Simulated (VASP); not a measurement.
Here is a VASP 6.6.1 calculation.

Contents of INCAR:

```
SYSTEM = Ti
PREC     = Accurate       ! precision mode
ENCUT    = 450            ! plane-wave cutoff, eV
EDIFF    = 1E-7           ! SCF threshold, eV
ISMEAR   = -1             ! smearing method
SIGMA    = 0.05           ! smearing width, eV
LREAL    = .False.        ! projectors in reciprocal space
LASPH    = .True.         ! aspherical terms in the spheres
NELM     = 300            ! most SCF steps
ALGO     = All            ! electronic algorithm
ISIF     = 2              ! what is computed and relaxed
LWAVE    = .False.        ! write WAVECAR
LCHARG   = .False.        ! write CHGCAR
GGA      = PS             ! functional
IBRION   = 2              ! ionic algorithm
NSW      = 60             ! ionic steps
EDIFFG   = -0.01          ! ionic threshold
GGA_COMPAT= .False.      
NELMIN   = 4            
ISEARCH  = 1            
KPAR     = 4
```

Contents of KPOINTS:

```
regular mesh
0
Gamma
  6 6 8
  0 0 0
```

Contents of POSCAR:

```
Ti
1.0
    4.5673748306     -0.0228368742      0.0000000000
   -2.3034647285      3.9668810690      0.0000000000
    0.0000000000      0.0000000000      2.8262442700
Ti
3
Direct
    0.6666666667      0.3333333333      0.5000000000
    0.3333333333      0.6666666667      0.5000000000
    0.0000000000      0.0000000000      0.0000000000
```

Potentials or basis: VASP PAW PBE potentials, release 64 (Ti_sv).

Command:

```sh
$ cat potpaw_PBE.64/Ti_sv/POTCAR > POTCAR
$ mpirun -np 4 vasp_std > vasp.out
```

Problem. Estimate the band gap on the k mesh.

Solution. Zero (bands 18 and 19 overlap by 0.17 eV).

Stress tensor (GPa, compression positive):
```
-4.08  0.52  0.00
 0.52 -4.10  0.00
 0.00  0.00 -4.07
```

Caveat: the relaxation stopped at its first step, so nothing moved; the PAW data sets were made with another functional, which shifts forces and pressure a little.

The PBEsol relaxation behind this (3 atoms in its input) took 3.1 min of wall time on 4 MPI ranks of AMD EPYC 7R43 (Zen 3). The host was shared, so the time is rough.
